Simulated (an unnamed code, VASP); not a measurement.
# RbGe4N2 in VASP and in the unnamed code

```
CELL_PARAMETERS angstrom
-4.45499 3.39307 4.50908
4.45499 -3.39307 4.50908
4.45499 3.39307 -4.50908
ATOMIC_POSITIONS crystal
Rb 0.50000 0.50000 0.00000
Ge 0.64206 0.00744 0.36539
Ge 0.35794 0.99256 0.63461
Ge 0.35794 0.72333 0.36539
Ge 0.64206 0.27667 0.63461
N 0.08143 0.50000 0.58143
N 0.91857 0.50000 0.41857
```

Alike in both runs: functional PBE; k mesh 4 × 4 × 4; occupations gaussian, width 0.1 eV; no spin polarisation.

The unnamed code relaxed the structure, and its values are those at the end. VASP's run is a single point on that final structure, the one shown.

```csv
,VASP,unnamed code
version,VASP 6.6.1,unnamed code
potentials or method,"VASP PAW PBE potentials, release 64 (Rb_sv, Ge_d, N)","scalar-relativistic, plane waves, PAW"
plane-wave cutoff (eV),520,420
valence electrons in the cell,75,75
```

The unnamed code gave:

| Item | Value |
| --- | --- |
| gap on the k mesh at the Fermi level (eV) | none |
| pressure (GPa) | 0.1 |
| rms of the force components (eV/Å) | 0.012 |

Estimate VASP's values.

gap on the k mesh at the Fermi level (eV): none; pressure (GPa): 0.4; rms of the force components (eV/Å): 0.512.

A gap of «none» marks a metal or a gap that the smearing closes. One of these differences is far larger than is usual between the two programs; its cause wasn't traced. With one functional, cell and mesh, what is left measures potentials, basis and numerics.

Noted on VASP's run: the standard files for N, O and F lose accuracy on very short bonds.

How long it took:

|  | VASP | unnamed code |
| --- | --- | --- |
| wall time | not given | 218 s |
| run on | 1 core | 1 thread |
| processor | Intel Xeon Platinum 8259CL (Skylake/Cascade Lake) | Arm Neoverse V1 |
| launch command | `mpirun -np 1 vasp_std > vasp.out` | `dft run input.yaml --threads 1 --pin off --max-ram 2560MiB --backend cpu --events-out ev --progress --plain --runs-dir out` |

Each time is that of a single run on a host shared with other jobs, which can slow it. The unnamed code's time covers its whole relaxation, of 19 steps. The unnamed code was a development build.
